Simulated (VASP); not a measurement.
Wanted: the native input for a VASP 6.6.1 run.

| Property | Result |
| --- | --- |
| Task | single point |
| Functional | PBE |
| Potentials or basis | VASP PAW PBE potentials, release 64 (Sn_d, C) |
| Cutoff | 600 eV |
| k mesh | 3 × 3 × 3 |
| Occupations | gaussian, width 0.2 eV |
| Spin | no spin polarisation |
| Dipole correction | no |
| Further INCAR settings | ALGO = Normal; EDIFF = 1e-06; NBANDS = 61 |

The structure of Sn3C2 lies in POSCAR:

```
Sn3C2
1.0
   -3.5640104619      3.5640104619      3.5640104619
    3.5640104619     -3.5640104619      3.5640104619
    3.5640104619      3.5640104619     -3.5640104619
Sn C
6 4
Direct
    0.0000000000      0.3096987440      0.3096987440
    0.0000000000      0.6903012560      0.6903012560
    0.3096987440      0.0000000000      0.3096987440
    0.6903012560      0.0000000000      0.6903012560
    0.3096987440      0.3096987440      0.0000000000
    0.6903012560      0.6903012560      0.0000000000
    0.5000000000      0.5000000000      0.5000000000
    0.0000000000      0.0000000000      0.5000000000
    0.0000000000      0.5000000000      0.0000000000
    0.5000000000      0.0000000000      0.0000000000
```

The cell was generated, and may not be a known phase.

The input as run:

INCAR

```
PREC = Accurate
ENCUT = 600
EDIFF = 1E-6
ISMEAR = 0
SIGMA = 0.2
LREAL = False
LASPH = True
NELM = 120
ALGO = Normal
ISIF = 2
LWAVE = False
LCHARG = False
GGA = PE
NBANDS = 61
GGA_COMPAT = False
```

KPOINTS

```
Automatic mesh
0
Gamma
  3 3 3
```

Potentials or basis: VASP PAW PBE potentials, release 64 (Sn_d, C).

Launch:

```console
$ cat potpaw_PBE.64/Sn_d/POTCAR potpaw_PBE.64/C/POTCAR > POTCAR
$ mpirun -np 1 vasp_std > vasp.out
```

Results of the run:

```json
{
 "Pressure": "-0.2 GPa",
 "Largest force": "0.045 eV/Å",
 "Band gap on the k mesh": "zero (bands 50 and 51 overlap by 0.99 eV)"
}
```

Caveat: the k points lie up to 0.42 Å⁻¹ apart, too coarse for converged energies and pressures of a metal; spin-orbit coupling is left out, which moves the levels of the heavy elements.

Wall time 2.4 min on 1 thread of Intel(R) Xeon(R) Processor (Emerald Rapids), on a shared host, peak memory 0.34 GiB.
